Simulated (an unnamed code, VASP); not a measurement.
**Ge: VASP beside the unnamed code**

File POSCAR:

```
Ge
1.0
    0.0000000000      2.8606705585      2.8606705585
    2.8606705585      0.0000000000      2.8606705585
    2.8606705585      2.8606705585      0.0000000000
Ge
2
Direct
    0.0000000000      0.0000000000      0.0000000000
    0.2500000000      0.2500000000      0.2500000000
```

Contents of INCAR.step1:

```
ALGO = Normal
EDIFF = 1E-5
ENCUT = 520
GGA = PE
ISIF = 2
ISMEAR = -1
LASPH = T
LCHARG = F
LREAL = F
LWAVE = T
NBANDS = 21
NELM = 60
PREC = Accurate
SIGMA = 0.05
```

Contents of INCAR.step2:

```
ALGO = Normal
EDIFF = 1E-7
ENCUT = 520
GGA = PE
HFSCREEN = 0.2079
ISIF = 2
ISMEAR = -1
ISTART = 1
LASPH = T
LCHARG = F
LHFCALC = T
LREAL = F
LWAVE = F
NBANDS = 21
NELM = 60
PREC = Accurate
PRECFOCK = Normal
SIGMA = 0.05
```

KPOINTS

```
k-points
0
Gamma
  4 4 4
```

Input for the unnamed code:

```yaml
crystal:
  lattice:
    - [0.0, 2.860670558532, 2.860670558532]
    - [2.860670558532, 0.0, 2.860670558532]
    - [2.860670558532, 2.860670558532, 0.0]
  atoms:
    - { symbol: Ge, position: [0.0, 0.0, 0.0] }
    - { symbol: Ge, position: [0.25, 0.25, 0.25] }
kpoints:
  mp_grid: { grid: [4, 4, 4] }
hamiltonian:
  xc: hse06
  pseudopotentials: { kind: paw }
scf:
  occupations: { method: fermi_dirac, width: 0.05 }
  convergence: { dr2_threshold: "1e-10 eV" }
  exx: { energy_threshold: "2e-8 eV" }
output:
  forces: true
  stress: true
  eigenvalues: true
```

Alike in both runs: task single point; functional HSE06; k mesh 4 × 4 × 4; occupations fermi-dirac, width 0.05 eV; no spin polarisation.

|  | VASP | unnamed code |
| --- | --- | --- |
| version | VASP 6.6.1 | unnamed-code development build |
| potentials or method | VASP PAW PBE potentials, release 64 (Ge_d), cutoff 520 eV | plane waves, PAW datasets (generated soft set 1) |
| valence electrons in the cell | 28 | 28 |

The unnamed code gave:

| Quantity | Value |
| --- | --- |
| gap on the k mesh at the Fermi level (eV) | 0.61 |

Question: Estimate VASP's values.

Answer: gap on the k mesh at the Fermi level (eV): 0.62.

The k mesh is coarse, so the values compare programs but aren't converged.

The command was `mpirun -np 1 vasp_std > vasp.out`.
